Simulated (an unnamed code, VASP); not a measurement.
## Al2Pt, level by level in two programs

```
CELL_PARAMETERS angstrom
0.00000 2.95500 2.95500
2.95500 0.00000 2.95500
2.95500 2.95500 0.00000
ATOMIC_POSITIONS crystal
Pt 0.00000 0.00000 0.00000
Al 0.75000 0.75000 0.75000
Al 0.25000 0.25000 0.25000
```

Single points on this cell with VASP 6.6.1 and the unnamed code. Each row is one pair of runs. Alike in all rows: spin: off; k mesh: 4 × 4 × 4; smearing: fermi-dirac, width 0.05 eV; VASP's potentials, cutoff: VASP PAW PBE potentials, release 64 (Pt, Al), 520 eV; the unnamed code's potentials, cutoff: unnamed-code PAW, 420 eV.

```csv
level,"gap on the k mesh at the Fermi level (eV), VASP","gap on the k mesh at the Fermi level (eV), the unnamed code","pressure (GPa), VASP","pressure (GPa), the unnamed code"
PBE0,none,?,-0.1,?
PBEsol-based global hybrid with 25 % exact exchange,none,none,-2.3,-2.2
B3LYP,none,none,4.2,3.8
```

Q: Fill in what the unnamed code gave in row 1.

A: gap on the k mesh at the Fermi level (eV): none; pressure (GPa): 0.2.

VASP's potentials hold 16 valence electrons a cell and the unnamed code's 24, so a difference there can come from the potentials and not from the codes.

A gap of «none» marks a metal or a gap that the smearing closes.

The k mesh is coarse, so the values compare programs but aren't converged. Spin-orbit coupling is off throughout.

The unnamed code was a development build.
